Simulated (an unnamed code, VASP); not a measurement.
**One calculation of Li2ZrO2, two programs**

INCAR

```
SYSTEM = Li2ZrO2
  PREC = Accurate
  ENCUT = 600
  EDIFF = 1E-7
  ISMEAR = 0
  SIGMA = 0.1
  LREAL = .False.
  LASPH = .True.
  NELM = 60
  ALGO = Normal
  ISIF = 3
  LWAVE = .False.
  LCHARG = .False.
  GGA = PE
  IBRION = 2
  NSW = 100
  EDIFFG = -0.01
```

KPOINTS

```
regular mesh
0
Gamma
  14 14 14
  0 0 0
```

Contents of POSCAR:

```
Li2ZrO2
1.0
   -1.8210376666      1.8210376666      3.5595668889
    1.8210376666     -1.8210376666      3.5595668889
    1.8210376666      1.8210376666     -3.5595668889
Li Zr O
2 1 2
Direct
    0.3331058429      0.3331058429      0.0000000000
    0.6668941571      0.6668941571      0.0000000000
    0.0000000000      0.0000000000      0.0000000000
    0.2500000000      0.7500000000      0.5000000000
    0.7500000000      0.2500000000      0.5000000000
```

Input for the unnamed code:

```yaml
crystal:
  lattice:
    - [-1.8210376666, 1.8210376666, 3.5595668889]
    - [1.8210376666, -1.8210376666, 3.5595668889]
    - [1.8210376666, 1.8210376666, -3.5595668889]
  atoms:
    - { symbol: Li, position: [0.3331058429, 0.3331058429, 0.0] }
    - { symbol: Li, position: [0.6668941571, 0.6668941571, 0.0] }
    - { symbol: Zr, position: [0.0, 0.0, 0.0] }
    - { symbol: O, position: [0.25, 0.75, 0.5] }
    - { symbol: O, position: [0.75, 0.25, 0.5] }
basis:
  ecutwfc: 420
kpoints:
  mp_grid: { grid: [14, 14, 14] }
hamiltonian:
  xc: pbe
scf:
  occupations: { method: gaussian, width: 0.1 }
output:
  forces: true
  stress: true
  eigenvalues: true
relax:
  adjacent_minimum: "off"
  f_tol: 0.01
  max_steps: 80
  cell: { stress_tol: 0.05 }
```

Change from the starting cell: species swapped into the Ho2SbO2 type (I4/mmm, No. 139).

Alike in both runs: task relaxation of cell and atoms; functional PBE; k mesh 14 × 14 × 14; occupations gaussian, width 0.1 eV; no spin polarisation.

```csv
,VASP,unnamed code
version,VASP 6.6.1,unnamed code
potentials or method,"VASP PAW PBE potentials, release 64 (Li_sv, Zr_sv, O)","scalar-relativistic, plane waves, PAW"
plane-wave cutoff (eV),600,420
valence electrons in the cell,30,30
```

|  | VASP | unnamed code | unnamed code less VASP |
| --- | --- | --- | --- |
| gap on the k mesh at the Fermi level, each at its own relaxed structure (eV) | none | none | - |
| relaxed volume (Å³/atom) | 9.46 | 9.46 | +0.001 |
| relaxed length of the cell vector where the two differ most in proportion (Å) | 4.396 | 4.398 | +0.0013 |

A gap of «none» marks a metal or a gap that the smearing closes.

Noted on VASP's run: the cutoff is under 1.25 times that of the potentials, so the pressure is a little rough.

How long it took:

|  | unnamed code | VASP |
| --- | --- | --- |
| wall time | 72 s | not given |
| run on | 1 thread | 1 core |
| processor | Arm Neoverse V1 | Intel Xeon 8259CL |
| launch command | `dft run input.yaml --threads 1 --pin off --max-ram 2560MiB --backend cpu --events-out ev --progress --plain --runs-dir out` | `mpirun -np 1 vasp_std > vasp.out` |

Each time is that of a single run on a host shared with other jobs, which can slow it. The unnamed code's time covers its whole relaxation, of 5 steps. The unnamed code was a development build.
